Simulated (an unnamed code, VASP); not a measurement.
# Two plane-wave programs on S

File INCAR:

```
  PREC = Accurate
  ENCUT = 500
  EDIFF = 1E-7
  ISMEAR = 0
  SIGMA = 0.1
  LREAL = F
  LASPH = T
  NELM = 120
  ALGO = Normal
  ISIF = 3
  LWAVE = F
  LCHARG = F
  GGA = PE
  IBRION = 2
  NSW = 90
  EDIFFG = -0.04
  GGA_COMPAT = F
  NELMIN = 4
```

Contents of KPOINTS:

```
Automatic mesh
0
Gamma
  6 6 6
```

POSCAR

```
S
1.0
    3.2780094672      0.0000000000      0.0000000000
   -1.6390047336      2.8388394725      0.0000000000
    0.0000000000      0.0000000000      3.5904563157
S
2
Direct
    0.3333333333      0.6666666667      0.2500000000
    0.6666666667      0.3333333333      0.7500000000
```

Input for the unnamed code:

```yaml
crystal:
  lattice:
    - [3.2780094672, 0.0, 0.0]
    - [-1.6390047336, 2.8388394725, 0.0]
    - [0.0, 0.0, 3.5904563157]
  atoms:
    - { symbol: S, position: [0.3333333333, 0.6666666667, 0.25] }
    - { symbol: S, position: [0.6666666667, 0.3333333333, 0.75] }
basis:
  ecutwfc: 420
kpoints:
  mp_grid: { grid: [6, 6, 6] }
hamiltonian:
  xc: pbe
scf:
  occupations: { method: gaussian, width: 0.1 }
  lower_state_search: "off"
output:
  forces: true
  stress: true
  eigenvalues: true
relax:
  adjacent_minimum: "off"
  f_tol: 0.04
  max_steps: 70
  cell: { stress_tol: 0.4 }
```

Alike in both runs: task relaxation of cell and atoms; functional PBE; k mesh 6 × 6 × 6; occupations gaussian, width 0.1 eV; no spin polarisation.

|  | VASP | unnamed code |
| --- | --- | --- |
| version | VASP 6.6.1 | unnamed code |
| potentials or method | VASP PAW PBE potentials, release 64 (S) | scalar-relativistic, plane waves, PAW |
| plane-wave cutoff (eV) | 500 | 420 |
| valence electrons in the cell | 12 | 12 |

The unnamed code gave:

| Item | Value |
| --- | --- |
| gap on the k mesh at the Fermi level, each at its own relaxed structure (eV) | none |
| relaxed volume (Å³/atom) | 17.09 |
| relaxed length of the cell vector where the two differ most in proportion (Å) | 3.533 |

Q: Which values does VASP return?

A: gap on the k mesh at the Fermi level, each at its own relaxed structure (eV): none; relaxed volume (Å³/atom): 17.07; relaxed length of the cell vector where the two differ most in proportion (Å): 3.524.

A gap of «none» marks a metal or a gap that the smearing closes.

The k mesh is coarse, so the values compare programs but aren't converged.

Time and hardware:

|  | unnamed code | VASP |
| --- | --- | --- |
| wall time | 0.63 s | not given |
| run on | 4 threads | 1 core |
| processor | not recorded | Intel Xeon 8259CL |
| launch command | `dft run input.yaml --threads 4 --pin off --max-ram 8192MiB --backend cpu --events-out ev --progress --plain --runs-dir out` | `mpirun -np 1 vasp_std > vasp.out` |

Each time is that of a single run on a shared host, so it is rough. The unnamed code's time covers its whole relaxation, of 4 steps. The unnamed code was a development build.
